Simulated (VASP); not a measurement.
A run of VASP 6.6.1 is set up as follows.

The input POSCAR:

```
Sn
1.0
   -1.8474379594      1.9287649862      1.9022407685
    1.8854265413     -1.8645214659      1.8759858301
    1.8691065797      1.8861900863     -1.8379972482
Sn
1
Direct
    0.0000000000      0.0000000000      0.0000000000
```

INCAR.step1

```
SYSTEM = Sn
  ALGO = Normal
  EDIFF = 1E-4
  ENCUT = 520
  GGA = PE
  ISMEAR = 0
  LASPH = .True.
  LCHARG = .False.
  LREAL = .False.
  LWAVE = .True.
  NBANDS = 13
  NELM = 100
  PREC = Accurate
  SIGMA = 0.15
```

File INCAR.step2:

```
SYSTEM = Sn
  ALGO = Normal
  EDIFF = 1E-6
  ENCUT = 520
  ISIF = 2
  ISMEAR = 0
  ISTART = 1
  LASPH = .True.
  LCHARG = .True.
  LELF = .True.
  LMIXTAU = .True.
  LREAL = .False.
  LVHAR = .True.
  LWAVE = .False.
  METAGGA = R2SCAN
  NBANDS = 13
  NELM = 100
  PREC = Accurate
  SIGMA = 0.15
```

File KPOINTS:

```
k-points
0
Gamma
  12 12 12
  0 0 0
```

Potentials or basis: VASP PAW PBE potentials, release 64 (Sn_d).

Launch:

```console
$ cat potpaw_PBE.64/Sn_d/POTCAR > POTCAR
$ cp INCAR.step1 INCAR
$ mpirun -np 1 vasp_std > vasp.out
$ cp INCAR.step2 INCAR
$ mpirun -np 1 vasp_std > vasp.out
```

(1) What does it give for the pressure?

(2) Estimate the band gap on the k mesh.

Results:

(1) -0.3 GPa.

(2) zero (bands 7 and 8 overlap by 10.67 eV).

Caveat: the PAW data sets were made with another functional, which shifts forces and pressure a little; spin-orbit coupling is left out, which moves the levels of the heavy elements.

Run time: the r2SCAN single point behind this took 4 min (wall time) on one MPI rank of Intel Xeon 6975P-C (Granite Rapids). The host was shared, so the time is rough.
